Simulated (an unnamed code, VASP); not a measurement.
**One calculation of In2GeO, two programs**

```xyz
4
Lattice="5.0678 0.0000 0.0000 -2.5339 4.3888 0.0000 0.0000 0.0000 3.9382" Properties=species:S:1:pos:R:3 pbc="T T T"
In    0.0000    2.9259    2.9241
In    2.5339    1.4629    1.0141
Ge    0.0000    0.0000    0.0000
O     0.0000    0.0000    1.9691
```

Alike in both runs: functional PBE; k mesh 12 × 12 × 12; occupations gaussian, width 0.1 eV; no spin polarisation.

The unnamed code relaxed the structure, and its values are those at the end. VASP's run is a single point on that final structure, the one shown.

```csv
,VASP,unnamed code
version,VASP 6.6.1,unnamed code
potentials or method,"VASP PAW PBE potentials, release 64 (In_d, Ge_d, O)","scalar-relativistic, plane waves, PAW"
plane-wave cutoff (eV),520,420
valence electrons in the cell,46,46
```

|  | VASP | unnamed code | unnamed code less VASP |
| --- | --- | --- | --- |
| gap on the k mesh at the Fermi level (eV) | none | none | - |
| pressure (GPa) | 0.0 | 0.0 | 0.00 |

A gap of «none» marks a metal or a gap that the smearing closes. The functional is the same, so the differences come from potentials, cutoffs and numerics.

Time and hardware:

- unnamed code: 5.4 min of wall time on 1 thread of an Intel Xeon at 2.5 GHz (Skylake/Cascade Lake), started by `dft run input.yaml --threads 1 --pin off --max-ram 2560MiB --backend cpu --events-out ev --progress --plain --runs-dir out`.

Each run was timed once on a shared host, so it is rough. The unnamed code's time covers its whole relaxation, of 6 steps. The unnamed code was a development build. These times show the scale of the cost.
